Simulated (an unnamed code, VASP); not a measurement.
**PtSO in VASP and in the unnamed code**

```xyz
3
Lattice="3.3429 0.0000 0.0000 -1.6715 2.8950 0.0000 0.0000 0.0000 29.1078" Properties=species:S:1:pos:R:3 pbc="T T T"
Pt    0.0000    0.0000    9.0788
O     0.0000    1.9300   10.0434
S     1.6715    0.9650    7.8778
```

Alike in both runs: task single point; functional r2SCAN; k mesh 12 × 12 × 1; no spin polarisation.

```csv
,VASP,unnamed code
version,VASP 6.6.1,unnamed code
potentials or method,"VASP PAW PBE potentials, release 64 (Pt, O, S)","plane waves, PAW"
plane-wave cutoff (eV),520,500
occupations,"gaussian, width 0.01 eV",fixed
valence electrons in the cell,22,30
```

|  | VASP | unnamed code | unnamed code less VASP |
| --- | --- | --- | --- |
| gap on the k mesh at the Fermi level (eV) | 1.50 | 1.53 | +0.031 |
| rms of the force components (eV/Å) | 0.028 | 0.001 | -0.0269 |

VASP's potentials were made for PBE, not for r2SCAN. Atom by atom the forces differ by 0.027 eV/Å (rms over components). VASP's potentials hold 22 valence electrons a cell and the unnamed code's 30, so a difference there can come from the potentials and not from the codes.

Neither program's run includes spin-orbit coupling.
